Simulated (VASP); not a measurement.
Wanted: the native input for a VASP 6.6.1 run.

| Quantity | Value |
| --- | --- |
| Task | single point |
| Functional | LDA |
| Potentials or basis | VASP PAW LDA potentials, release 64 (Ge_d, F) |
| Cutoff | 520 eV |
| k mesh | 2 × 2 × 2 |
| Occupations | fermi-dirac, width 0.15 eV |
| Spin | no spin polarisation |
| Dipole correction | no |
| Further INCAR settings | LREAL = Auto; ALGO = Normal; EDIFF = 1e-06; NBANDS = 130 |

The structure of Ge16F (a cell with a defect) lies in POSCAR:

```
Ge16F
1.0
    0.0000000000      5.6600000000      5.6600000000
    5.6600000000      0.0000000000      5.6600000000
    5.6600000000      5.6600000000      0.0000000000
Ge F
16 1
Direct
    0.0013427562      0.0035689046     -0.0090282686
    0.1224028269      0.1013780919      0.1482332155
   -0.0068727915      0.0397173145      0.5340106007
    0.1852296820      0.1392049470      0.6090812721
    0.0118197880      0.4595936396     -0.0031448763
    0.1461130742      0.6506360424      0.1117314488
    0.0205565371      0.5362102473      0.4799381625
    0.1177031802      0.6573321555      0.6398056537
    0.4974823322     -0.0226060071      0.0009452297
    0.6255388693      0.1226766784      0.1050971731
    0.5359982332     -0.0319346290      0.4740901060
    0.6242226148      0.1270318021      0.6282685512
    0.5144257951      0.4835070671     -0.0119346290
    0.6263339223      0.5890194346      0.1222879859
    0.4876148410      0.4894876325      0.5048056537
    0.6534540636      0.5968992933      0.6096554770
   -0.0750618375      0.3576413428      0.3644964664
```

The input as run:

INCAR

```
SYSTEM = Ge16F
PREC     = Accurate       ! precision mode
ENCUT    = 520            ! plane-wave cutoff, eV
EDIFF    = 1E-6           ! SCF threshold, eV
ISMEAR   = -1             ! smearing method
SIGMA    = 0.15           ! smearing width, eV
LREAL    = Auto         
LASPH    = .TRUE.         ! aspherical terms in the spheres
NELM     = 100            ! most SCF steps
ALGO     = Normal         ! electronic algorithm
ISIF     = 2              ! what is computed and relaxed
LWAVE    = .FALSE.        ! write WAVECAR
LCHARG   = .TRUE.         ! write CHGCAR
GGA      = CA             ! functional
LELF     = .TRUE.         ! ELF
LVHAR    = .TRUE.       
NBANDS   = 130            ! bands
```

KPOINTS

```
Automatic mesh
0
G
  2 2 2
  0 0 0
```

Potentials or basis: VASP PAW LDA potentials, release 64 (Ge_d, F).

The run is started by

```bash
$ cat potpaw_LDA.64/Ge_d/POTCAR potpaw_LDA.64/F/POTCAR > POTCAR
$ mpirun -np 1 vasp_std > vasp.out
```

It gave:

- Pressure: 0.7 GPa
- Largest force: 1.975 eV/Å
- Band gap on the k mesh: zero (an odd number of electrons rules out a gap without spin polarisation)

Caveat: the k points lie up to 0.48 Å⁻¹ apart, too coarse for converged energies and pressures of a metal; an odd number of electrons without spin polarisation forces a metal; a magnetic or distorted state may lie lower.

Wall time 20 min on 1 thread of AMD EPYC (Zen 3), with other jobs on the host, peak memory 0.49 GiB.
